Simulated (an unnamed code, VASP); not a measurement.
# IrRh4 in VASP and in the unnamed code

```
Ir Rh
1.0
    -3.03364    3.03364    1.91748
     3.03364   -3.03364    1.91748
     3.03364    3.03364   -1.91748
Ir Rh
1 4
Direct
  0.00000 0.00000 0.00000
  0.79932 0.60133 0.40064
  0.20068 0.39867 0.59936
  0.39867 0.79932 0.19799
  0.60133 0.20068 0.80201
```

Alike in both runs: task single point; functional PBE; k mesh 6 × 6 × 6; occupations gaussian, width 0.1 eV; no spin polarisation.

|  | VASP | unnamed code |
| --- | --- | --- |
| version | VASP 6.6.1 | unnamed code |
| potentials or method | VASP PAW PBE potentials, release 64 (Ir, Rh_pv) | scalar-relativistic, plane waves, PAW |
| plane-wave cutoff (eV) | 520 | 420 |
| valence electrons in the cell | 69 | 85 |

The unnamed code gave:

```
gap on the k mesh at the Fermi level (eV) : none
pressure (GPa)                            : 0.0
rms of the force components (eV/Å)        : 0.007
```

Which values does VASP return?

gap on the k mesh at the Fermi level (eV): none; pressure (GPa): 0.1; rms of the force components (eV/Å): 0.002.

Atom by atom the forces differ by 0.005 eV/Å (rms over components). A gap of «none» marks a metal or a gap that the smearing closes. VASP's potentials hold 69 valence electrons a cell and the unnamed code's 85, so a difference there can come from the potentials and not from the codes.

Neither program's run includes spin-orbit coupling.

Run times:

- unnamed code: 5.6 s of wall time on 1 thread of an Arm Neoverse V2, started by `dft run input.yaml --threads 1 --pin off --max-ram 3072MiB --backend cpu --events-out ev --progress --plain --runs-dir out`.

Each run was timed once on a host shared with other jobs, which can slow it. A run may also have computed things that aren't shown. The unnamed code was a development build. These times show the scale of the cost.
